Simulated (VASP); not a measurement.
A run of VASP 6.6.1 is set up as follows.

INCAR

```
SYSTEM = FeO
  ALGO = Normal
  EDIFF = 1E-6
  ENCUT = 700
  GGA = PE
  GGA_COMPAT = .False.
  ISIF = 2
  ISMEAR = -1
  ISPIN = 2
  IVDW = 12
  LASPH = .True.
  LCHARG = .False.
  LDAU = .True.
  LDAUJ = 0.9 0
  LDAUL = 2 -1
  LDAUPRINT = 1
  LDAUTYPE = 1
  LDAUU = 6.9 0
  LMAXMIX = 4
  LORBIT = 11
  LREAL = .False.
  LWAVE = .False.
  MAGMOM = 3.5 0
  NBANDS = 22
  NELM = 200
  PREC = Accurate
  SIGMA = 0.05
```

File KPOINTS:

```
k-points
0
Gamma
  6 6 6
  0 0 0
```

POSCAR

```
FeO
1.0
   -0.0031100000      2.1552300000      2.0644500000
    2.2134800000     -0.0482100000      2.1095500000
    2.2189800000      2.2058300000     -0.0537100000
Fe O
1 1
Direct
    0.0023800000      0.9908100000      0.0022500000
    0.5041340995      0.4899690060      0.5029656029
```

Potentials or basis: VASP PAW PBE potentials, release 64 (Fe_sv, O).

Command:

```bash
$ cat potpaw_PBE.64/Fe_sv/POTCAR potpaw_PBE.64/O/POTCAR > POTCAR
$ mpirun -np 1 vasp_std > vasp.out
```

Question: What does it give for the net moment?

Answer: 4.01 μB per cell.

Question: What does it give for the dispersion energy per atom?

Answer: -0.193 eV.

Question: What does it give for the pressure?

Answer: -3.8 GPa.

Stress tensor (GPa, compression positive):
```
-7.06 -0.07  0.30
-0.07 -6.13  1.13
 0.30  1.13  1.65
```

Caveat: the k points lie up to 0.42 Å⁻¹ apart, too coarse for converged energies and pressures of a metal; three body term missing; a cell with one magnetic atom can't hold antiferromagnetic order, which such compounds often take. The state reached can hang on the start; a lower one may exist.

The PBE+D3(BJ)+U single point behind this (2 atoms in its input) took 6.7 min on one MPI rank of Intel Xeon Platinum 8488C (Sapphire Rapids). The host was shared, so the time is rough.
